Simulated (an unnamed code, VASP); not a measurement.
## One calculation of Bi2Te5, two programs

```
Bi Te
1.0
     9.03734    0.00000    0.00000
     0.00000    9.03734    0.00000
     0.00000    0.00000    3.23815
Bi Te
2 5
Direct
  0.50000 0.00000 0.00000
  0.00000 0.50000 0.00000
  0.73020 0.73020 0.00000
  0.26980 0.26980 0.00000
  0.26980 0.73020 0.00000
  0.73020 0.26980 0.00000
  0.50000 0.50000 0.50000
```

Alike in both runs: functional PBE; k mesh 2 × 2 × 6; occupations gaussian, width 0.1 eV; no spin polarisation.

The unnamed code relaxed the structure, and its values are those at the end. VASP's run is a single point on that final structure, the one shown.

|  | VASP | unnamed code |
| --- | --- | --- |
| version | VASP 6.6.1 | unnamed code |
| potentials or method | VASP PAW PBE potentials, release 64 (Bi_d, Te) | scalar-relativistic, plane waves, PAW |
| plane-wave cutoff (eV) | 520 | 420 |
| valence electrons in the cell | 60 | 110 |

|  | VASP | unnamed code | unnamed code less VASP |
| --- | --- | --- | --- |
| gap on the k mesh at the Fermi level (eV) | none | none | - |
| pressure (GPa) | -0.1 | 0.0 | +0.05 |
| rms of the force components (eV/Å) | 0.009 | 0.008 | -0.0013 |

A gap of «none» marks a metal or a gap that the smearing closes. The functional is the same, so the differences come from potentials, cutoffs and numerics. VASP's potentials hold 60 valence electrons a cell and the unnamed code's 110, so a difference there can come from the potentials and not from the codes.

Neither program's run includes spin-orbit coupling.

Run times:

|  | unnamed code | VASP |
| --- | --- | --- |
| wall time | 104 s | not given |
| run on | 1 thread | 1 core |
| processor | Arm Neoverse N1 | Intel Xeon 6975P-C (Granite Rapids) |
| launch command | `dft run input.yaml --threads 1 --pin off --max-ram 2560MiB --backend cpu --events-out ev --progress --plain --runs-dir out` | `mpirun -np 1 vasp_std > vasp.out` |

Each run was timed once on a host shared with other jobs, which can slow it. The unnamed code's time covers its whole relaxation, of 4 steps. The unnamed code was a development build.
